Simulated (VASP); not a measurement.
Runs of VASP 6.6.1 on Co. The structure is that of space group P6/mmm (No. 191), or close to it. The cells are those of the table. This isn't the form of Co at room conditions, which is hcp.

| spin | cell | k mesh | smearing | gap on the mesh (eV) | pressure (GPa) | moment (μB) |
| --- | --- | --- | --- | --- | --- | --- |
| collinear, ferromagnetic start | a = 3.989, b = 3.989, c = 2.454 Å, angles 90.0, 90.0, 120.0°, 3 atoms | 9 × 9 × 13 | fermi-dirac 0.05 eV | none | -0.5 | 5.00 |
| collinear, ferromagnetic start | a = 4.042, b = 4.042, c = 2.487 Å, angles 90.0, 90.0, 120.0°, 3 atoms | 10 × 10 × 14 | fermi-dirac 0.05 eV | none | (c) | 5.07 |
| off | a = 3.824, b = 3.824, c = 2.345 Å, angles 90.0, 90.0, 120.0°, 3 atoms | 10 × 10 × 15 | fermi-dirac 0.1 eV | none | 21.7 | - |
| collinear, ferromagnetic start | a = 3.823, b = 3.823, c = 2.352 Å, angles 90.0, 90.0, 120.0°, 3 atoms | 10 × 10 × 14 | fermi-dirac 0.05 eV | none | 32.0 | 4.72 |
| collinear, ferromagnetic start | a = 3.989, b = 3.989, c = 2.454 Å, angles 90.0, 90.0, 120.0°, 3 atoms | 10 × 10 × 14 | fermi-dirac 0.05 eV | none | -0.5 | (a) |
| off | a = 3.768, b = 3.768, c = 2.310 Å, angles 90.0, 90.0, 120.0°, 3 atoms | 10 × 10 × 15 | fermi-dirac 0.1 eV | none | (b) | - |
| off | a = 3.932, b = 3.932, c = 2.411 Å, angles 90.0, 90.0, 120.0°, 3 atoms | 10 × 10 × 15 | fermi-dirac 0.1 eV | none | -0.5 | - |
| off | a = 3.879, b = 3.879, c = 2.378 Å, angles 90.0, 90.0, 120.0°, 3 atoms | 10 × 10 × 15 | fermi-dirac 0.1 eV | none | 9.3 | - |

Alike in all rows: task single point; level revPBE; potentials or basis VASP PAW PBE potentials, release 64 (Co); cutoff (eV) 600.

Question: Fill in the values left out.

Answer: (a) 4.99; (b) 37.3; (c) -7.2.

Caveats: the PAW data sets were made with another functional, which shifts forces and pressure a little; the cell stands under pressure (at least some runs); the cell stands under tension (at least some runs).

A gap of «none» marks levels without a gap at the run's occupations.

Timing: 8 timed runs behind this (revPBE single point; inputs of 3 atoms) took 40 s to 4.1 min of wall time each (median 1.8 min), on one MPI rank of Intel Xeon (Emerald Rapids) or virtual AMD Turin. Launch command: `mpirun -np 1 vasp_std > vasp.out`. The hosts were shared with other jobs, which can slow a run.
